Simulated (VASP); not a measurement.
# ScAl3N4 (Pm-3m) in VASP: relaxation of cell and atoms with PBE

Aim: the relaxation of cell and atoms of ScAl3N4 with PBE.

All numbers are computed with VASP 6.6.1; they aren't measurements. Logs are shortened: lines on timing, memory, paths and dates and some standing lists are left out, and cuts for length are marked.

### Step 1. The cell of the first run

Symmetry: Pm-3m, No. 221, cubic system. Conventional cell: a = 5.014 Å, b = 5.014 Å, c = 5.014 Å, α = 90.00°, β = 90.00°, γ = 90.00°. Sc (site symmetry m-3m) has 6 Al at 2.51 Å within 3.3 Å. Within 3.3 Å of Al (site symmetry 4/mmm) lie 2 Sc at 2.51 Å and 4 N at 2.51 Å. Within 3.3 Å of N (site symmetry 4/mmm) lie 4 Al at 2.51 Å and 2 N at 2.51 Å. Within 3.3 Å of N (site symmetry m-3m) lie 6 N at 2.51 Å.

The cell was generated, and may not be a known phase.

### Step 2. Relaxation of cell and atoms, PBE

The input, INCAR:

```
SYSTEM = ScAl3N4
PREC     = Accurate       ! precision mode
ENCUT    = 600            ! plane-wave cutoff, eV
EDIFF    = 1E-7           ! SCF threshold, eV
ISMEAR   = 0              ! smearing method
SIGMA    = 0.15           ! smearing width, eV
LREAL    = .False.        ! projectors in reciprocal space
LASPH    = .True.         ! aspherical terms in the spheres
NELM     = 120            ! most SCF steps
ALGO     = Normal         ! electronic algorithm
ISIF     = 3              ! what is computed and relaxed
LWAVE    = .False.        ! write WAVECAR
LCHARG   = .False.        ! write CHGCAR
GGA      = PE             ! functional
IBRION   = 2              ! ionic algorithm
NSW      = 36             ! ionic steps
EDIFFG   = -0.08          ! ionic threshold
GGA_COMPAT= .False.      
NELMIN   = 4
```

The input, KPOINTS:

```
Automatic mesh
0
Gamma
  3 3 3
  0 0 0
```

The input, POSCAR:

```
ScAl3N4
1.0
    5.0136533900      0.0000000000      0.0000000000
    0.0000000000      5.0136533900      0.0000000000
    0.0000000000      0.0000000000      5.0136533900
Sc Al N
1 3 4
Direct
    0.0000000000      0.0000000000      0.0000000000
    0.5000000000      0.0000000000      0.0000000000
    0.0000000000      0.5000000000      0.0000000000
    0.0000000000      0.0000000000      0.5000000000
    0.0000000000      0.5000000000      0.5000000000
    0.5000000000      0.0000000000      0.5000000000
    0.5000000000      0.5000000000      0.0000000000
    0.5000000000      0.5000000000      0.5000000000
```

Potentials or basis: VASP PAW PBE potentials, release 64 (Sc_sv, Al, N).

Launch:

```bash
cat potpaw_PBE.64/Sc_sv/POTCAR potpaw_PBE.64/Al/POTCAR potpaw_PBE.64/N/POTCAR > POTCAR
mpirun -np 1 vasp_std > vasp.out
```

OUTCAR:

```text
SYSTEM = ScAl3N4
   PREC = Accurate
   ENCUT = 600
   EDIFF = 1E-7
   ISMEAR = 0
   LREAL = .False.
   LASPH = .True.
   NELM = 120
   ISIF = 3
   GGA = PE
   IBRION = 2
   NSW = 36
   EDIFFG = -0.08
   NELMIN = 4

 ion  position               nearest neighbor table
   1  0.000  0.000  0.000-   2 2.51   3 2.51   4 2.51   4 2.51   3 2.51   2 2.51
   2  0.500  0.000  0.000-   1 2.51   6 2.51   7 2.51   6 2.51   7 2.51   1 2.51
   3  0.000  0.500  0.000-   1 2.51   5 2.51   7 2.51   5 2.51   1 2.51   7 2.51
   4  0.000  0.000  0.500-   1 2.51   5 2.51   6 2.51   1 2.51   5 2.51   6 2.51
   5  0.000  0.500  0.500-   3 2.51   4 2.51   3 2.51   4 2.51
   6  0.500  0.000  0.500-   2 2.51   4 2.51   2 2.51   4 2.51
   7  0.500  0.500  0.000-   2 2.51   3 2.51   2 2.51   3 2.51
   8  0.500  0.500  0.500-

  LATTYP: Found a simple cubic cell.
 ALAT       =     5.0136533900

  Lattice vectors:

 A1 = (   5.0136533900,   0.0000000000,   0.0000000000)
 A2 = (   0.0000000000,   5.0136533900,   0.0000000000)
 A3 = (   0.0000000000,   0.0000000000,   5.0136533900)

Analysis of symmetry for initial positions (statically):
=====================================================================
 Subroutine PRICEL returns:
 Original cell was already a primitive cell.

 Routine SETGRP: Setting up the symmetry group for a
 simple cubic supercell.

 Subroutine GETGRP returns: Found 48 space group operations
 (whereof 48 operations were pure point group operations)
 out of a pool of 48 trial point group operations.

The static configuration has the point symmetry O_h .

Analysis of symmetry for dynamics (positions and initial velocities):
=====================================================================
 Subroutine PRICEL returns:
 Original cell was already a primitive cell.

 Routine SETGRP: Setting up the symmetry group for a
 simple cubic supercell.

 Subroutine GETGRP returns: Found 48 space group operations
 (whereof 48 operations were pure point group operations)
 out of a pool of 48 trial point group operations.

The dynamic configuration has the point symmetry O_h .

 Subroutine INISYM returns: Found 48 space group operations
 (whereof 48 operations are pure point group operations),
 and found     1 'primitive' translations

----------------------------------------------------------------------------------------

                                     Primitive cell

  volume of cell :     126.0268

  direct lattice vectors                    reciprocal lattice vectors
     5.013653390  0.000000000  0.000000000     0.199455352  0.000000000  0.000000000
     0.000000000  5.013653390  0.000000000     0.000000000  0.199455352  0.000000000
     0.000000000  0.000000000  5.013653390     0.000000000  0.000000000  0.199455352

[... 61 lines left out ...]
   ions per type =               1   3   4
   NGX,Y,Z   is equivalent  to a cutoff of  13.26, 13.26, 13.26 a.u.
   NGXF,Y,Z  is equivalent  to a cutoff of  26.53, 26.53, 26.53 a.u.
 SYSTEM =  ScAl3N4
   PREC   = accura    normal or accurate (medium, high low for compatibility)
   ISTART =      0    job   : 0-new  1-cont  2-samecut
   ICHARG =      2    charge: 1-file 2-atom 10-const
   ISPIN  =      1    spin polarized calculation?
   LNONCOLLINEAR =      F non collinear calculations
   LSORBIT =      F    spin-orbit coupling
   LASPH  =      T    aspherical Exc in radial PAW
   ENCUT  =  600.0 eV  44.10 Ry    6.64 a.u.  10.01 10.01 10.01*2*pi/ulx,y,z
   NELM   =    120;   NELMIN=  4; NELMDL= -5     # of ELM steps
   EDIFF  = 0.1E-06   stopping-criterion for ELM
   LREAL  =      F    real-space projection
   EDIFFG = -.8E-01   stopping-criterion for IOM
   NSW    =     36    number of steps for IOM
   IBRION =      2    ionic relax: 0-MD 1-quasi-New 2-CG
   NFREE  =      1    steps in history (QN), initial steepest desc. (CG)
   ISIF   =      3    stress and relaxation
   ISYM   =      2    0-nonsym 1-usesym 2-fastsym
   POTIM  = 0.5000    time-step for ionic-motion
   TEBEG  =    0.0;   TEEND  =   0.0 temperature during run
   PSTRESS=    0.0 pullay stress
   NELECT =      40.0000    total number of electrons
   NUPDOWN=      -1.0000    fix difference up-down
   EMIN   =  10.00;   EMAX   =-10.00  energy-range for DOS
   EFERMI =   0.00;   METHOD = LEGACY
   ISMEAR =     0;   SIGMA  =   0.15  broadening in eV -4-tet -1-fermi 0-gaus
   EFERMI_NEDOS =   21; number of points for ismear=-14 and -15
   IALGO  =     38    algorithm
   IMIX   =      4    mixing-type and parameters
     AMIX     =   0.40;   BMIX     =  1.00
     AMIX_MAG =   1.60;   BMIX_MAG =  1.00
  volume/ion in A,a.u.               =      15.75       106.31
  Fermi-wavevector in a.u.,A,eV,Ry     =   1.116710  2.110276 16.967035  1.247042
  Thomas-Fermi vector in A             =   2.253327
   LORBIT       =      0    0 simple, 1 ext, 2 COOP (PROOUT), +10 PAW based schemes
   GGA     = PE    functional components
   LHFCALC =     F    Hartree Fock is set to
   AEXX    =    0.0000 exact exchange contribution
   IVDW    =     0    specifies the selected vdW correction
   LEPSILON=     F    determine dielectric tensor
   LRPA    =     F    only Hartree local field effects (RPA)
 conjugate gradient relaxation of ions
 non-spin polarized calculation
 Gauss-broadening in eV      SIGMA  =   0.15
  energy-cutoff  :      600.00
  volume of cell :      126.03
 maximum number of plane-waves:      4220
   NGX = 21   NGY = 21   NGZ = 21

--------------------------------------- Ionic step        1  -------------------------------------------

 number of electron      40.0000011 magnetization

 Free energy of the ion-electron system (eV)
  ---------------------------------------------------
  ext. energy  EPLUGINS =         0.00000000
  ---------------------------------------------------
  free energy    TOTEN  =       -34.23445680 eV

  energy without entropy =      -34.15069533  energy(sigma->0) =      -34.19257606

 E-fermi :   3.6085     XC(G=0):  -9.8077

 val. band max:        3.5803360188   @ k =   0.3333   0.3333   0.3333
 cond. band min:       3.7991734094   @ k =   0.3333   0.3333   0.0000
 fundamental gap:      0.2188373906
 Fermi energy:         3.6085450878

 k-point     1 :       0.0000    0.0000    0.0000
  band No.  band energies     occupation
      1     -44.7136      2.00000
      2     -23.5501      2.00000
      3     -23.5501      2.00000
      4     -23.5501      2.00000
      5     -10.5891      2.00000
      6      -8.9502      2.00000
[... 184 lines left out ...]
--------------------------------------- Ionic step        3  -------------------------------------------

 number of electron      40.0000001 magnetization

 Free energy of the ion-electron system (eV)
  ---------------------------------------------------
  ext. energy  EPLUGINS =         0.00000000
  ---------------------------------------------------
  free energy    TOTEN  =       -34.84049877 eV

  energy without entropy =      -34.75155273  energy(sigma->0) =      -34.79602575

 E-fermi :   5.1660     XC(G=0): -10.4780

 val. band max:        5.1087622778   @ k =   0.3333   0.3333   0.3333
 cond. band min:       5.3751140948   @ k =   0.3333   0.3333   0.0000
 fundamental gap:      0.2663518169
 Fermi energy:         5.1660090123

 k-point     1 :       0.0000    0.0000    0.0000
  band No.  band energies     occupation
      1     -42.7293      2.00000
      2     -21.6762      2.00000
      3     -21.6762      2.00000
      4     -21.6762      2.00000
      5     -10.0860      2.00000
      6      -7.9309      2.00000
[... 136 lines left out ...]
  FREE ENERGIE OF THE ION-ELECTRON SYSTEM (eV)
  ---------------------------------------------------
  free  energy   TOTEN  =       -34.8404987679 eV

  energy  without entropy=      -34.7515527298  energy(sigma->0) =      -34.79602575

 reached required accuracy - stopping structural energy minimisation
```

CONTCAR:

```text
ScAl3N4
   1.00000000000000
     4.7530666078484858   -0.0000000000000000    0.0000000000000000
     0.0000000000000000    4.7530666078484858    0.0000000000000000
    -0.0000000000000000    0.0000000000000000    4.7530666078484858
  Sc              Al              N
     1     3     4
Direct
     0.0000000000000000    0.0000000000000000    0.0000000000000000
     0.5000000000000000    0.0000000000000000    0.0000000000000000
     0.0000000000000000    0.5000000000000000    0.0000000000000000
     0.0000000000000000    0.0000000000000000    0.5000000000000000
     0.0000000000000000    0.5000000000000000    0.5000000000000000
     0.5000000000000000    0.0000000000000000    0.5000000000000000
     0.5000000000000000    0.5000000000000000    0.0000000000000000
     0.5000000000000000    0.5000000000000000    0.5000000000000000

  0.00000000E+00  0.00000000E+00  0.00000000E+00
  0.00000000E+00  0.00000000E+00  0.00000000E+00
  0.00000000E+00  0.00000000E+00  0.00000000E+00
  0.00000000E+00  0.00000000E+00  0.00000000E+00
  0.00000000E+00  0.00000000E+00  0.00000000E+00
  0.00000000E+00  0.00000000E+00  0.00000000E+00
  0.00000000E+00  0.00000000E+00  0.00000000E+00
  0.00000000E+00  0.00000000E+00  0.00000000E+00
```

Wall time 69 s (1 thread of Intel Xeon (Emerald Rapids), shared host); peak memory 0.25 GiB.

Results:

```yaml
Free_energy: -34.8405 eV
Relaxed_volume: 13.42 Å³/atom
Relaxed_cell: a = 4.753 Å, b = 4.753 Å, c = 4.753 Å, α = 90.00°, β = 90.00°, γ = 90.00°
Space_group_after_relaxing_to_0.1_Å: Pm-3m (No. 221)
Energy_gained_by_relaxing: 75.8 meV/atom
Ionic_steps: 3
Pressure_after_relaxing: -0.2 GPa
Band_gap_on_the_k_mesh: zero (filled and empty bands touch)
```

Step by step:
```csv
step,energy change (eV),largest force (eV/Å),pressure (GPa),volume (Å³)
1,0.0000,0.0000,-9.03,126.03
2,-0.5824,0.0000,-2.21,110.51
3,-0.6060,0.0000,-0.17,107.38
```

Final structure:
```
Sc Al N
1.0
     4.75307    0.00000    0.00000
     0.00000    4.75307    0.00000
     0.00000    0.00000    4.75307
Sc Al N
1 3 4
Direct
  0.00000 0.00000 0.00000
  0.50000 0.00000 0.00000
  0.00000 0.50000 0.00000
  0.00000 0.00000 0.50000
  0.00000 0.50000 0.50000
  0.50000 0.00000 0.50000
  0.50000 0.50000 0.00000
  0.50000 0.50000 0.50000
```

Levels at points of the mesh, in eV from the Fermi level:
| k point | band 17 | band 18 | band 19 | band 20 | band 21 | band 22 | band 23 | band 24 |
| --- | --- | --- | --- | --- | --- | --- | --- | --- |
| (0.00, 0.00, 0.00) | -2.38 | -2.38 | -2.31 | -2.31 | 0.97 | 0.97 | 0.97 | 1.94 |

Caveat: the k points lie up to 0.44 Å⁻¹ apart in the final cell; semilocal functionals underestimate gaps, and a narrow one can read as zero.

The gap in the log of VASP goes by the Fermi energy; the results here count the filled bands.